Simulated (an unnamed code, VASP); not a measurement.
## SnSe, level by level in two programs

```xyz
2
Lattice="0.0000 3.0100 3.0100 3.0100 0.0000 3.0100 3.0100 3.0100 0.0000" Properties=species:S:1:pos:R:3 pbc="T T T"
Sn    0.0000    0.0000    0.0000
Se    3.0100    3.0100    3.0100
```

Single points on this cell with VASP 6.6.1 and the unnamed code. Each row is one pair of runs. Alike in all rows: k mesh: 4 × 4 × 4; smearing: fermi-dirac, width 0.05 eV; the unnamed code's potentials, cutoff: unnamed-code PAW, 420 eV.

```tsv
level	spin	VASP's potentials, cutoff	pressure (GPa), VASP	pressure (GPa), the unnamed code
PBE0	non-collinear, zero start, SOC	VASP PAW PBE potentials, release 64 (Sn_d, Se), 520 eV	-2.0	-1.8
HSE06	non-collinear, zero start, SOC	VASP PAW PBE potentials, release 64 (Sn_d, Se), 400 eV	-1.9	-1.8
BHLYP	off	VASP PAW PBE potentials, release 64 (Sn_d, Se), 520 eV	0.7	3.3
PBE-based screened hybrid	off	VASP PAW PBE potentials, release 64 (Sn_d, Se), 520 eV	?	-2.5
```

Question: Fill in what VASP gave in row 4.

Answer: Pressure (GPa): -2.6.

VASP's potentials hold 20 valence electrons a cell and the unnamed code's 30, so a difference there can come from the potentials and not from the codes.

The k mesh is coarse, so the values compare programs but aren't converged.

The unnamed code was a development build.
